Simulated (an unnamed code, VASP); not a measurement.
Two plane-wave programs on NaF

INCAR

```
SYSTEM = NaF
ALGO = Normal
EDIFF = 1E-7
ENCUT = 520
GGA = PS
ISIF = 2
ISMEAR = 0
LASPH = .TRUE.
LCHARG = .FALSE.
LREAL = .FALSE.
LWAVE = .FALSE.
NBANDS = 14
NELM = 100
PREC = Accurate
SIGMA = 0.02
```

The input KPOINTS:

```
k-points
0
G
  8 8 8
  0 0 0
```

POSCAR

```
NaF
1.0
    0.0594764800      2.2954436330      2.2226314110
    2.1653852990      0.0532500360      2.2288578550
    2.2302983010      2.3665830790     -0.0116629660
Na F
1 1
Direct
    0.0001829295     -0.0166939267     -0.0350643481
    0.4998170705      0.5166939267      0.5350643481
```

Input for the unnamed code:

```yaml
crystal:
  lattice:
    - [0.05947648, 2.295443633, 2.222631411]
    - [2.165385299, 0.053250036, 2.228857855]
    - [2.230298301, 2.366583079, -0.011662966]
  atoms:
    - { symbol: Na, position: [0.0001829295, -0.0166939267, -0.0350643481] }
    - { symbol: F, position: [0.4998170705, 0.5166939267, 0.5350643481] }
basis:
  ecutwfc: 420
kpoints:
  mp_grid: { grid: [8, 8, 8] }
hamiltonian:
  xc: pbesol
scf:
  occupations: { method: gaussian, width: 0.02 }
output:
  forces: true
  stress: true
  eigenvalues: true
```

Change from the starting cell: all atoms moved at random, cell strained at random.

Alike in both runs: task single point; functional PBEsol; k mesh 8 × 8 × 8; occupations gaussian, width 0.02 eV; no spin polarisation.

```csv
,VASP,unnamed code
version,VASP 6.6.1,unnamed code
potentials or method,"VASP PAW PBE potentials, release 64 (Na_pv, F)","scalar-relativistic, plane waves, PAW"
plane-wave cutoff (eV),520,420
valence electrons in the cell,14,16
```

```tsv
	VASP	unnamed code	unnamed code less VASP
gap on the k mesh at the Fermi level (eV)	6.66	6.69	+0.028
least direct gap on the mesh (eV)	6.66	6.69	+0.028
pressure (GPa)	12.1	11.7	-0.39
traceless stress, the component that is largest in VASP (GPa)	11.52	11.00	-0.519
rms of the force components (eV/Å)	0.952	0.910	-0.0423
```

VASP's potentials were made for PBE, not for PBEsol. Atom by atom the forces differ by 0.042 eV/Å (rms over components). The functional is the same, so the differences come from potentials, cutoffs and numerics. VASP's potentials hold 14 valence electrons a cell and the unnamed code's 16, so a difference there can come from the potentials and not from the codes.

How long it took:

- unnamed code: 12 s of wall time on 1 thread (processor not recorded), started by `dft run input.yaml --threads 1 --pin off --max-ram 1331MiB --backend cpu --events-out ev --progress --plain --runs-dir out`.

Each run was timed once on a host shared with other jobs, which can slow it. A time includes anything else that the run computed. The unnamed code was a development build. These times show the scale of the cost.
